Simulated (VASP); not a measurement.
# LiTcO3 (Pm-3m) in VASP: a series of runs

Runs on LiTcO3. Level: LDA. Tasks: single point.

All numbers are computed with VASP 6.6.1; they aren't measurements. Logs are shortened: lines on timing, memory, paths and dates and some standing lists are left out, and cuts for length are marked.

## 1. The cell of the first run

The structure is cubic, space group Pm-3m (No. 221). The conventional cell has a = 3.905 Å, b = 3.905 Å, c = 3.905 Å, α = 90.00°, β = 90.00°, γ = 90.00°. Li (site symmetry m-3m) has 12 O at 2.76 Å and 8 Tc at 3.38 Å within 3.6 Å. Tc (site symmetry m-3m) has 6 O at 1.95 Å within 2.6 Å. O (site symmetry 4/mmm) has 2 Tc at 1.95 Å within 2.6 Å.

## 2. Single point, LDA

File INCAR:

```
  ALGO = Normal
  EDIFF = 1E-6
  ENCUT = 750
  GGA = CA
  GGA_COMPAT = False
  ISIF = 2
  ISMEAR = -1
  LASPH = True
  LCHARG = False
  LREAL = False
  LWAVE = False
  NBANDS = 25
  NELM = 120
  PREC = Accurate
  SIGMA = 0.1
```

File KPOINTS:

```
k-points
0
Gamma
  6 6 6
```

File POSCAR:

```
LiTcO3
1.0
    3.9045653816      0.0000000000      0.0000000000
    0.0000000000      3.9045653816      0.0000000000
    0.0000000000      0.0000000000      3.9045653816
Li Tc O
1 1 3
Direct
    0.0000000000      0.0000000000      0.0000000000
    0.5000000000      0.5000000000      0.5000000000
    0.5000000000      0.5000000000      0.0000000000
    0.5000000000      0.0000000000      0.5000000000
    0.0000000000      0.5000000000      0.5000000000
```

Potentials or basis: VASP PAW LDA potentials, release 64 (Li_sv, Tc_pv, O).

Run with:

```sh
$ cat potpaw_LDA.64/Li_sv/POTCAR potpaw_LDA.64/Tc_pv/POTCAR potpaw_LDA.64/O/POTCAR > POTCAR
$ mpirun -np 1 vasp_std > vasp.out
```

OUTCAR:

```text
EDIFF = 1E-6
   ENCUT = 750
   GGA = CA
   ISIF = 2
   ISMEAR = -1
   LASPH = True
   LREAL = False
   NELM = 120
   PREC = Accurate

 ion  position               nearest neighbor table
   1  0.000  0.000  0.000-
   2  0.500  0.500  0.500-   3 1.95   4 1.95   5 1.95   3 1.95   4 1.95   5 1.95
   3  0.500  0.500  0.000-   2 1.95   2 1.95
   4  0.500  0.000  0.500-   2 1.95   2 1.95
   5  0.000  0.500  0.500-   2 1.95   2 1.95

  LATTYP: Found a simple cubic cell.
 ALAT       =     3.9045653816

  Lattice vectors:

 A1 = (   3.9045653816,   0.0000000000,   0.0000000000)
 A2 = (   0.0000000000,   3.9045653816,   0.0000000000)
 A3 = (   0.0000000000,   0.0000000000,   3.9045653816)

Analysis of symmetry for initial positions (statically):
=====================================================================
 Subroutine PRICEL returns:
 Original cell was already a primitive cell.

 Routine SETGRP: Setting up the symmetry group for a
 simple cubic supercell.

 Subroutine GETGRP returns: Found 48 space group operations
 (whereof 48 operations were pure point group operations)
 out of a pool of 48 trial point group operations.

The static configuration has the point symmetry O_h .

Analysis of symmetry for dynamics (positions and initial velocities):
=====================================================================
 Subroutine PRICEL returns:
 Original cell was already a primitive cell.

 Routine SETGRP: Setting up the symmetry group for a
 simple cubic supercell.

 Subroutine GETGRP returns: Found 48 space group operations
 (whereof 48 operations were pure point group operations)
 out of a pool of 48 trial point group operations.

The dynamic configuration has the point symmetry O_h .

 Subroutine INISYM returns: Found 48 space group operations
 (whereof 48 operations are pure point group operations),
 and found     1 'primitive' translations

----------------------------------------------------------------------------------------

                                     Primitive cell

  volume of cell :      59.5276

  direct lattice vectors                    reciprocal lattice vectors
[... 83 lines left out ...]
   LNONCOLLINEAR =      F non collinear calculations
   LSORBIT =      F    spin-orbit coupling
   LASPH  =      T    aspherical Exc in radial PAW
   ENCUT  =  750.0 eV  55.12 Ry    7.42 a.u.   8.72  8.72  8.72*2*pi/ulx,y,z
   NELM   =    120;   NELMIN=  2; NELMDL= -5     # of ELM steps
   EDIFF  = 0.1E-05   stopping-criterion for ELM
   LREAL  =      F    real-space projection
   EDIFFG = 0.1E-04   stopping-criterion for IOM
   NSW    =      0    number of steps for IOM
   IBRION =     -1    ionic relax: 0-MD 1-quasi-New 2-CG
   NFREE  =      0    steps in history (QN), initial steepest desc. (CG)
   ISIF   =      2    stress and relaxation
   ISYM   =      2    0-nonsym 1-usesym 2-fastsym
   POTIM  = 0.5000    time-step for ionic-motion
   TEBEG  =    0.0;   TEEND  =   0.0 temperature during run
   PSTRESS=    0.0 pullay stress
   NELECT =      34.0000    total number of electrons
   NUPDOWN=      -1.0000    fix difference up-down
   EMIN   =  10.00;   EMAX   =-10.00  energy-range for DOS
   EFERMI =   0.00;   METHOD = LEGACY
   ISMEAR =    -1;   SIGMA  =   0.10  broadening in eV -4-tet -1-fermi 0-gaus
   EFERMI_NEDOS =   21; number of points for ismear=-14 and -15
   IALGO  =     38    algorithm
   IMIX   =      4    mixing-type and parameters
     AMIX     =   0.40;   BMIX     =  1.00
     AMIX_MAG =   1.60;   BMIX_MAG =  1.00
  volume/ion in A,a.u.               =      11.91        80.34
  Fermi-wavevector in a.u.,A,eV,Ry     =   1.358298  2.566811 25.102393  1.844974
  Thomas-Fermi vector in A             =   2.485143
   LORBIT       =      0    0 simple, 1 ext, 2 COOP (PROOUT), +10 PAW based schemes
   GGA     = CA    functional components
   LHFCALC =     F    Hartree Fock is set to
   AEXX    =    0.0000 exact exchange contribution
   IVDW    =     0    specifies the selected vdW correction
   LEPSILON=     F    determine dielectric tensor
   LRPA    =     F    only Hartree local field effects (RPA)
 non-spin polarized calculation
  energy-cutoff  :      750.00
  volume of cell :       59.53
 maximum number of plane-waves:      2801
 NGX is ok and might be reduce to    36

 number of electron      34.0000010 magnetization

 Free energy of the ion-electron system (eV)
  ---------------------------------------------------
  ext. energy  EPLUGINS =         0.00000000
  ---------------------------------------------------
  free energy    TOTEN  =       -38.83306323 eV

  energy without entropy =      -38.72495654  energy(sigma->0) =      -38.77900989

 E-fermi :   4.5003     XC(G=0): -10.6027

 val. band max:        3.7778660318   @ k =   0.1667   0.1667   0.1667
 cond. band min:       4.5110966973   @ k =   0.3333   0.3333   0.0000
 fundamental gap:      0.7332306656
 Fermi energy:         4.5003476483

 k-point     1 :       0.0000    0.0000    0.0000
  band No.  band energies     occupation
      1     -41.4664      2.00000
      2     -36.5018      2.00000
      3     -36.5018      2.00000
      4     -36.5018      2.00000
      5     -14.8769      2.00000
      6     -14.0586      2.00000
[... 549 lines left out ...]
     24      12.7432      0.00000
     25      12.7432      0.00000

------------------------ aborting loop because EDIFF is reached ----------------------------------------

  FORCE on cell =-STRESS in cart. coord.  units (eV):
  Direction    XX          YY          ZZ          XY          YZ          ZX
  --------------------------------------------------------------------------------------
  -------------------------------------------------------------------------------------
  Total       -7.2084672     -7.2084672     -7.2084672      0.0000000      0.0000000      0.0000000
  in kB     -194.0150467   -194.0150467   -194.0150467      0.0000000      0.0000000      0.0000000
  external PRESSURE =    -194.0150467 kB  Pullay stress =       0.0000000 kB

 VOLUME and BASIS-vectors are now :
 -----------------------------------------------------------------------------
  energy-cutoff  :      750.00
  volume of cell :       59.53
      direct lattice vectors                 reciprocal lattice vectors
     3.904565382  0.000000000  0.000000000     0.256110451  0.000000000  0.000000000
     0.000000000  3.904565382  0.000000000     0.000000000  0.256110451  0.000000000
     0.000000000  0.000000000  3.904565382     0.000000000  0.000000000  0.256110451

 POSITION                                       TOTAL-FORCE (eV/Angst)
 -----------------------------------------------------------------------------------
      0.00000      0.00000      0.00000         0.000000      0.000000      0.000000
      1.95228      1.95228      1.95228         0.000000      0.000000      0.000000
      1.95228      1.95228      0.00000         0.000000      0.000000      0.000000
      1.95228      0.00000      1.95228         0.000000      0.000000      0.000000
      0.00000      1.95228      1.95228         0.000000      0.000000      0.000000
 -----------------------------------------------------------------------------------
    total drift:                                0.000000      0.000000      0.000000

  FREE ENERGIE OF THE ION-ELECTRON SYSTEM (eV)
  ---------------------------------------------------
  free  energy   TOTEN  =       -38.8330632278 eV

  energy  without entropy=      -38.7249565426  energy(sigma->0) =      -38.77900989
```

Run time: 27 s. Hardware: 1 thread of Intel Xeon (Emerald Rapids), shared host; peak memory 0.21 GiB.

What came out:

```yaml
Free_energy: -38.8331 eV
Pressure: -19.4 GPa
Band_gap_on_the_k_mesh: zero (bands 17 and 18 overlap by 3.58 eV)
```

Caveat: the cell stands under tension.

## 3. Single point, LDA

This run uses another cell than the first one, of 10.99 Å³/atom.

File INCAR:

```
ALGO = Normal
EDIFF = 1E-6
ENCUT = 750
GGA_COMPAT = F
ISIF = 2
ISMEAR = -1
LASPH = T
LCHARG = F
LREAL = F
LWAVE = F
NBANDS = 25
NELM = 120
PREC = Accurate
SIGMA = 0.1
```

KPOINTS is that of step 2.

POSCAR, as its differences from that of step 2:

```diff
@@ -2,5 +2,5 @@
 1.0
-    3.9045653816      0.0000000000      0.0000000000
-    0.0000000000      3.9045653816      0.0000000000
-    0.0000000000      0.0000000000      3.9045653816
+    3.8017655475      0.0000000000      0.0000000000
+    0.0000000000      3.8017655475      0.0000000000
+    0.0000000000      0.0000000000      3.8017655475
 Li Tc O
```

Potentials or basis: VASP PAW LDA potentials, release 64 (Li_sv, Tc_pv, O).

Run with:

```sh
$ cat potpaw_LDA.64/Li_sv/POTCAR potpaw_LDA.64/Tc_pv/POTCAR potpaw_LDA.64/O/POTCAR > POTCAR
$ mpirun -np 1 vasp_std > vasp.out
```

OUTCAR:

```text
EDIFF = 1E-6
   ENCUT = 750
   ISIF = 2
   ISMEAR = -1
   LASPH = T
   LREAL = F
   NELM = 120
   PREC = Accurate

 ion  position               nearest neighbor table
   1  0.000  0.000  0.000-
   2  0.500  0.500  0.500-   3 1.90   4 1.90   5 1.90   3 1.90   4 1.90   5 1.90
   3  0.500  0.500  0.000-   2 1.90   2 1.90
   4  0.500  0.000  0.500-   2 1.90   2 1.90
   5  0.000  0.500  0.500-   2 1.90   2 1.90

  LATTYP: Found a simple cubic cell.
[... 754 lines left out ...]
  --------------------------------------------------------------------------------------
  -------------------------------------------------------------------------------------
  Total       -2.1379857     -2.1379857     -2.1379857     -0.0000000     -0.0000000      0.0000000
  in kB      -62.3389366    -62.3389366    -62.3389366     -0.0000000     -0.0000000      0.0000000
  external PRESSURE =     -62.3389366 kB  Pullay stress =       0.0000000 kB

 VOLUME and BASIS-vectors are now :
 -----------------------------------------------------------------------------
  energy-cutoff  :      750.00
  volume of cell :       54.95
      direct lattice vectors                 reciprocal lattice vectors
     3.801765548  0.000000000  0.000000000     0.263035684  0.000000000  0.000000000
     0.000000000  3.801765548  0.000000000     0.000000000  0.263035684  0.000000000
     0.000000000  0.000000000  3.801765548     0.000000000  0.000000000  0.263035684

 POSITION                                       TOTAL-FORCE (eV/Angst)
 -----------------------------------------------------------------------------------
      0.00000      0.00000      0.00000         0.000000      0.000000      0.000000
      1.90088      1.90088      1.90088         0.000000      0.000000      0.000000
      1.90088      1.90088      0.00000         0.000000      0.000000      0.000000
      1.90088      0.00000      1.90088         0.000000      0.000000      0.000000
      0.00000      1.90088      1.90088         0.000000      0.000000      0.000000
 -----------------------------------------------------------------------------------
    total drift:                                0.000000      0.000000      0.000000

  FREE ENERGIE OF THE ION-ELECTRON SYSTEM (eV)
  ---------------------------------------------------
  free  energy   TOTEN  =       -39.2061825870 eV

  energy  without entropy=      -39.1008297050  energy(sigma->0) =      -39.15350615
```

Wall time 26 s (1 thread of Intel Xeon 8481C, shared host); peak memory 0.2 GiB.

What came out:

```yaml
Free_energy: -39.2062 eV
Pressure: -6.2 GPa
Band_gap_on_the_k_mesh: zero (bands 17 and 18 overlap by 4.00 eV)
```

Caveat: the cell stands under tension.

The gap in the log of VASP goes by the Fermi energy; the results here count the filled bands.